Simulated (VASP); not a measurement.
A run of VASP 6.6.1 is set up as follows.

INCAR

```
PREC = Accurate
ENCUT = 520
EDIFF = 1E-6
ISMEAR = -5
SIGMA = 0.1
LREAL = F
LASPH = T
NELM = 100
ALGO = Normal
ISIF = 2
LWAVE = F
LCHARG = F
GGA = PE
NBANDS = 47
```

The input KPOINTS:

```
Automatic mesh
0
Gamma
  4 4 4
```

POSCAR

```
K2BePtF6
1.0
    0.0000000000      4.0389340000      4.0389340000
    4.0389340000      0.0000000000      4.0389340000
    4.0389340000      4.0389340000      0.0000000000
K F Pt Be
2 6 1 1
Direct
    0.2500000000      0.2500000000      0.2500000000
    0.7500000000      0.7500000000      0.7500000000
    0.7620000000      0.2380000000      0.2380000000
    0.2380000000      0.7620000000      0.2380000000
    0.2380000000      0.7620000000      0.7620000000
    0.7620000000      0.2380000000      0.7620000000
    0.2380000000      0.2380000000      0.7620000000
    0.7620000000      0.7620000000      0.2380000000
    0.0000000000      0.0000000000      0.0000000000
    0.5000000000      0.5000000000      0.5000000000
```

Potentials or basis: VASP PAW PBE potentials, release 64 (K_sv, F, Pt, Be).

The run is started by

```sh
$ cat potpaw_PBE.64/K_sv/POTCAR potpaw_PBE.64/F/POTCAR potpaw_PBE.64/Pt/POTCAR potpaw_PBE.64/Be/POTCAR > POTCAR
$ mpirun -np 1 vasp_std > vasp.out
```

(1) Predict the pressure.

(2) Predict the largest force.

(3) Predict the band gap on the k mesh.

## Answers

(1) 20.4 GPa.

(2) 5.161 eV/Å.

(3) zero (bands 36 and 37 overlap by 0.30 eV).

Caveat: the cell stands under pressure; spin-orbit coupling is left out, which moves the levels of the heavy elements; forces of over 1 eV/Å act on the atoms, so gaps and moduli don't describe the material at rest; tetrahedron occupations give inexact forces and stress in metals.

Run time: the PBE single point behind this (10 atoms in its input) needed 75 s on one MPI rank of Intel Xeon Platinum 8375C (Ice Lake). The host was shared with other jobs, which can slow a run.
